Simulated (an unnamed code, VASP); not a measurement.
## One calculation of MgS, two programs

Contents of POSCAR:

```
MgS
1.0
    4.0125111295      0.0000000000      0.0000000000
   -2.0062555648      3.4749365711      0.0000000000
    0.0000000000      0.0000000000      6.4543927776
Mg S
2 2
Direct
    0.3333333333      0.6666666667     -0.0024484191
    0.6666666667      0.3333333333      0.4975515809
    0.3333333333      0.6666666667      0.3774484191
    0.6666666667      0.3333333333      0.8774484191
```

File INCAR.step1:

```
SYSTEM = MgS
PREC = Accurate ; ENCUT = 520
EDIFF = 1E-5 ; ISMEAR = 0
SIGMA = 0.01 ; LREAL = .FALSE.
LASPH = .TRUE. ; NELM = 60
ALGO = Normal ; ISIF = 2
LWAVE = .TRUE. ; LCHARG = .FALSE.
GGA = PE ; NBANDS = 16
```

The input INCAR.step2:

```
SYSTEM = MgS
PREC = Accurate ; ENCUT = 520
EDIFF = 1E-6 ; ISMEAR = 0
SIGMA = 0.01 ; LREAL = .FALSE.
LASPH = .TRUE. ; NELM = 60
ALGO = Normal ; ISIF = 2
LWAVE = .FALSE. ; LCHARG = .FALSE.
GGA = PE ; LHFCALC = .TRUE.
HFSCREEN = 0.2079 ; PRECFOCK = Normal
ISTART = 1 ; NBANDS = 16
```

File KPOINTS:

```
regular mesh
0
G
  6 6 4
  0 0 0
```

Input for the unnamed code:

```yaml
crystal:
  lattice:
    - [4.0125111295, 0.0, 0.0]
    - [-2.0062555648, 3.4749365711, 0.0]
    - [0.0, 0.0, 6.4543927776]
  atoms:
    - { symbol: Mg, position: [0.3333333333, 0.6666666667, -0.0024484191] }
    - { symbol: Mg, position: [0.6666666667, 0.3333333333, 0.4975515809] }
    - { symbol: S, position: [0.3333333333, 0.6666666667, 0.3774484191] }
    - { symbol: S, position: [0.6666666667, 0.3333333333, 0.8774484191] }
kpoints:
  mp_grid: { grid: [6, 6, 4] }
  band_path:
    path:
      - [0.0, 0.0, 0.0]
      - [0.5, 0.0, 0.0]
      - [0.3333333333, 0.3333333333, 0.0]
      - [0.0, 0.0, 0.5]
      - [0.5, 0.0, 0.5]
      - [0.3333333333, 0.3333333333, 0.5]
    npoints: 1
hamiltonian:
  xc: hse06
scf:
  occupations: { method: fixed }
  n_extra_bands: 5
output:
  forces: true
  stress: true
  eigenvalues: true
  write_density: true
  write_potential: true
  elf: true
  volumetric_format: npy
```

Change from the starting cell: biaxial_xy strain -0.4%.

Alike in both runs: task single point; functional HSE06; k mesh 6 × 6 × 4; no spin polarisation.

|  | VASP | unnamed code |
| --- | --- | --- |
| version | VASP 6.6.1 | unnamed code |
| potentials or method | VASP PAW PBE potentials, release 64 (Mg, S) | plane waves, PAW |
| plane-wave cutoff (eV) | 520 | 420 |
| occupations | gaussian, width 0.01 eV | fixed |
| valence electrons in the cell | 16 | 32 |

The unnamed code gave:

```
gap on the k mesh at the Fermi level (eV)                     : 4.59
pressure (GPa)                                                : 0.5
traceless stress, the component that is largest in VASP (GPa) : -0.18
```

Problem. Which values does VASP return?

Solution. gap on the k mesh at the Fermi level (eV): 4.57; pressure (GPa): 0.3; traceless stress, the component that is largest in VASP (GPa): -0.17.

VASP's potentials hold 16 valence electrons a cell and the unnamed code's 32, so a difference there can come from the potentials and not from the codes. The unnamed code's warnings: stress exchange threshold loose, stress scf threshold loose.

Run times:

- unnamed code: 48 s of wall time on 4 threads of an Arm Neoverse V1, started by `dft run input.yaml --threads 4 --pin off --max-ram 3686MiB --backend cpu --events-out ev --progress --plain --runs-dir out`.

Each time is that of a single run on a host shared with other jobs, which can slow it. A run may also have computed things that aren't shown. The unnamed code was a development build.
